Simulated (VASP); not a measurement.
Crystal: PtS2.

```xyz
3
Lattice="3.5766 0.0000 0.0000 -1.7883 3.0974 0.0000 0.0000 0.0000 6.6591" Properties=species:S:1:pos:R:3 pbc="T T T"
Pt    0.0000    0.0000    0.0000
S     0.0000    2.0649    1.2583
S     1.7883    1.0325    5.4008
```

| Quantity | Value |
| --- | --- |
| Program | VASP 6.6.1 |
| Task | relaxation of the atoms |
| Functional | PBE |
| Potentials or basis | VASP PAW PBE potentials, release 64 (Pt, S) |
| Cutoff | 520 eV |
| k mesh | 9 × 9 × 4 |
| Occupations | gaussian, width 0.05 eV |
| Spin | no spin polarisation |

At the start: pressure -2.1 GPa; volume 24.59 Å³/atom.

Problem. How do energy, volume and symmetry change on relaxing?

Solution. Over 3 steps the energy falls by 4.6 meV/atom at a fixed cell; space group P-3m1 (No. 164, to 0.1 Å) before and after.

Step by step:
```csv
step,energy change (eV),largest force (eV/Å),pressure (GPa)
1,0.0000,0.4040,-2.06
2,-0.0113,0.1719,-0.99
3,-0.0137,0.0040,-0.22
```

Final structure:
```
Pt S
1.0
     3.57659    0.00000    0.00000
    -1.78830    3.09742    0.00000
     0.00000    0.00000    6.65910
Pt S
1 2
Direct
  0.00000 0.00000 0.00000
  0.33333 0.66667 0.18397
  0.66667 0.33333 0.81603
```

Caveat: this functional lacks dispersion, which binds layers or chains, so the pressure and a relaxed spacing across them are unreliable.

The PBE relaxation behind this (3 atoms in its input) took 2 min of wall time on one MPI rank of Intel Xeon (Emerald Rapids). Launch command: `mpirun -np 1 vasp_std > vasp.out`. The host was shared with other jobs, which can slow a run.
